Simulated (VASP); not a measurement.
## Cl2: relaxation of the atoms with PBE+D3(BJ)

Cl2, in a box:

```
CELL_PARAMETERS angstrom
10.00000 0.00000 0.00000
0.00000 10.50000 0.00000
0.00000 0.00000 11.00000
ATOMIC_POSITIONS crystal
Cl 0.50000 0.50000 0.40955
Cl 0.50000 0.50000 0.59045
```

| Property | Result |
| --- | --- |
| Program | VASP 6.6.1 |
| Task | relaxation of the atoms |
| Functional | PBE |
| Dispersion | D3(BJ) |
| Potentials or basis | VASP PAW PBE potentials, release 64 (Cl) |
| Cutoff | 450 eV |
| k mesh | 1 × 1 × 1 |
| Occupations | gaussian, width 0.01 eV |
| Spin | no spin polarisation |
| Dipole correction | no |
| Further INCAR settings | ALGO = Normal; EDIFF = 1e-07; NELMDL = -8; IBRION = 2; EDIFFG = -0.004; NSW = 80 |

```yaml
Energy_gained_by_relaxing: 0.1 meV/atom
Ionic_steps: 3
Gap_between_the_frontier_levels: 3.06 eV
Dispersion_energy_per_atom: -0.014 eV
```

Step by step:
| step | energy change (eV) | largest force (eV/Å) | pressure (GPa) |
| --- | --- | --- | --- |
| 1 | 0.0000 | 0.0666 | 0.00 |
| 2 | 0.0000 | 0.0543 | -0.01 |
| 3 | -0.0001 | 0.0003 | -0.01 |

Final structure:
```yaml
crystal:
  lattice:
    - [10.00000, 0.00000, 0.00000]
    - [0.00000, 10.50000, 0.00000]
    - [0.00000, 0.00000, 11.00000]
  atoms:
    - { symbol: Cl, position: [0.50000, 0.50000, 0.40939] }
    - { symbol: Cl, position: [0.50000, 0.50000, 0.59061] }
```

Levels at points of the mesh, in eV from the valence-band top:
```csv
k point,band 5,band 6,band 7,band 8,band 9,band 10
"(0.00, 0.00, 0.00)",-2.66,0.00,0.00,3.06,6.67,7.90
```

Run time: 2.6 min on 1 thread of Intel(R) Xeon(R) Processor (Emerald Rapids), on a shared host, peak memory 0.87 GiB.
